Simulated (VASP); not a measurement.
Crystal: AlGaAs2.

```
CELL_PARAMETERS angstrom
2.02921 1.17156 6.61713
-2.02921 1.17156 6.61713
0.00000 -2.34313 6.61713
ATOMIC_POSITIONS crystal
Al 0.99971 0.99971 0.99971
Ga 0.50011 0.50011 0.50011
As 0.12468 0.12468 0.12468
As 0.62550 0.62550 0.62550
```

```yaml
Program: VASP 6.6.1
Task: relaxation of cell and atoms
Functional: PBEsol
Potentials_or_basis: VASP PAW PBE potentials, release 64 (Al, Ga_d, As)
Cutoff: 600 eV
k_mesh: 6 × 6 × 6
Occupations: fermi-dirac, width 0.02 eV
Spin: no spin polarisation
```

At the start: pressure -2.2 GPa; volume 23.60 Å³/atom.

Question: Where does the relaxation end?

Answer: Over 7 steps the energy falls by 5.5 meV/atom and the volume is 22.83 Å³/atom (-3.3 %); space group R3m (No. 160, to 0.1 Å) before and after.

Step by step:
| step | energy change (eV) | largest force (eV/Å) | pressure (GPa) | volume (Å³) |
| --- | --- | --- | --- | --- |
| 1 | 0.0000 | 0.0794 | -2.18 | 94.39 |
| 2 | -0.0182 | 0.0440 | 1.00 | 90.08 |
| 3 | -0.0219 | 0.0553 | 0.02 | 91.29 |
| 4 | -0.0221 | 0.0233 | 0.01 | 91.30 |
| 5 | -0.0221 | 0.0091 | 0.01 | 91.31 |
| 6 | -0.0221 | 0.0087 | 0.00 | 91.31 |
| 7 | -0.0221 | 0.0046 | -0.01 | 91.31 |

Final structure:
```
Al Ga As
1.0
     2.00701    1.15875    6.54390
    -2.00701    1.15875    6.54390
     0.00000   -2.31750    6.54390
Al Ga As
1 1 2
Direct
  0.99971 0.99971 0.99971
  0.50011 0.50011 0.50011
  0.12504 0.12504 0.12504
  0.62514 0.62514 0.62514
```

Caveat: the PAW data sets were made with another functional, which shifts forces and pressure a little.

Cost: the PBEsol cell relaxation behind this (4 atoms in its input) took 5.5 min of wall time on one MPI rank of AMD EPYC 9R45 (Zen 5). Command: `mpirun -np 1 vasp_std > vasp.out`. The host was shared with other jobs.
